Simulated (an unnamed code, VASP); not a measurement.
# Two plane-wave programs on GaN

Contents of INCAR:

```
SYSTEM = GaN
PREC = Accurate ; ENCUT = 520
EDIFF = 1E-6 ; ISMEAR = 0
SIGMA = 0.05 ; LREAL = .FALSE.
LASPH = .TRUE. ; NELM = 100
ALGO = Normal ; ISIF = 2
LWAVE = .FALSE. ; LCHARG = .FALSE.
GGA = PE ; NBANDS = 16
```

KPOINTS

```
regular mesh
0
G
  10 10 10
  0 0 0
```

POSCAR

```
GaN
1.0
    0.0000000000      2.2535006075      2.2535006075
    2.2535006075      0.0000000000      2.2535006075
    2.2535006075      2.2535006075      0.0000000000
Ga N
1 1
Direct
   -0.0332815530     -0.0332815530     -0.0608528943
    0.7500000000      0.7500000000      0.7500000000
```

Input for the unnamed code:

```yaml
crystal:
  lattice:
    - [0.0, 2.2535006075, 2.2535006075]
    - [2.2535006075, 0.0, 2.2535006075]
    - [2.2535006075, 2.2535006075, 0.0]
  atoms:
    - { symbol: Ga, position: [-0.033281553, -0.033281553, -0.0608528943] }
    - { symbol: "N", position: [0.75, 0.75, 0.75] }
basis:
  ecutwfc: 420
kpoints:
  mp_grid: { grid: [10, 10, 10] }
hamiltonian:
  xc: pbe
scf:
  occupations: { method: gaussian, width: 0.05 }
output:
  forces: true
  stress: true
  eigenvalues: true
```

Alike in both runs: task single point; functional PBE; k mesh 10 × 10 × 10; occupations gaussian, width 0.05 eV; no spin polarisation.

|  | VASP | unnamed code |
| --- | --- | --- |
| version | VASP 6.6.1 | unnamed code |
| potentials or method | VASP PAW PBE potentials, release 64 (Ga_d, N), cutoff 520 eV | scalar-relativistic, plane waves, PAW |
| valence electrons in the cell | 18 | 18 |

|  | VASP | unnamed code | unnamed code less VASP |
| --- | --- | --- | --- |
| gap on the k mesh at the Fermi level (eV) | 1.44 | 1.44 | +0.002 |
| least direct gap on the mesh (eV) | 1.44 | 1.44 | +0.002 |
| pressure (GPa) | 23.5 | 24.1 | +0.57 |
| traceless stress, the component that is largest in VASP (GPa) | 27.18 | 27.99 | +0.810 |
| rms of the force components (eV/Å) | 5.313 | 5.435 | +0.1225 |

Atom by atom the forces differ by 0.123 eV/Å (rms over components). The functional is the same, so the differences come from potentials, cutoffs and numerics.

Time and hardware:

- unnamed code: 6.2 s of wall time on 1 thread of an Intel Xeon Platinum 8375C (Ice Lake), started by `dft run input.yaml --threads 1 --pin off --max-ram 2560MiB --backend cpu --events-out ev --progress --plain --runs-dir out`.

Each time is that of a single run on a shared host, so it is rough. A run may also have computed things that aren't shown. The unnamed code was a development build.
